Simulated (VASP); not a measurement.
BeCd2S3, 6 atoms in the cell. The structure is trigonal, space group P3m1 (No. 156). The conventional cell has a = 3.932 Å, b = 3.932 Å, c = 9.858 Å, α = 90.00°, β = 90.00°, γ = 120.00°. Be (site symmetry 3m) has 4 S at 2.06 to 2.35 Å within 2.7 Å. Within 3.3 Å of Cd (site symmetry 3m) lie 4 S at 2.52 to 2.53 Å. Cd (site symmetry 3m) has 4 S at 2.51 Å within 3.3 Å. Within 3.3 Å of S (site symmetry 3m) lie 4 Cd at 2.51 to 2.52 Å. Within 2.7 Å of S (site symmetry 3m) lie 1 Be at 2.06 Å and 3 Cd at 2.51 Å. S (site symmetry 3m) has 3 Be at 2.35 Å and 1 Cd at 2.53 Å within 3.1 Å. 

| Item | Value |
| --- | --- |
| Program | VASP 6.6.1 |
| Task | single point |
| Functional | PBE |
| Potentials or basis | VASP PAW PBE potentials, release 64 (Be, Cd, S) |
| Cutoff | 600 eV |
| k mesh | 4 × 4 × 2 |
| Occupations | gaussian, width 0.15 eV |
| Spin | no spin polarisation |
| Dipole correction | no |
| Further INCAR settings | ALGO = Normal; EDIFF = 1e-06; NBANDS = 31 |

Potentials or basis: VASP PAW PBE potentials, release 64 (Be, Cd, S).

Launch:

```console
$ cat potpaw_PBE.64/Be/POTCAR potpaw_PBE.64/Cd/POTCAR potpaw_PBE.64/S/POTCAR > POTCAR
$ mpirun -np 1 vasp_std > vasp.out
```

Hardware: 1 thread of Intel Xeon 8259CL, with other jobs on the host.

Problem. Estimate the wall time of this run.

Solution. Wall time 78 s on 1 thread of Intel Xeon 8259CL, on a shared host, peak memory 0.28 GiB. Counts: scf iterations 14, k points 8.
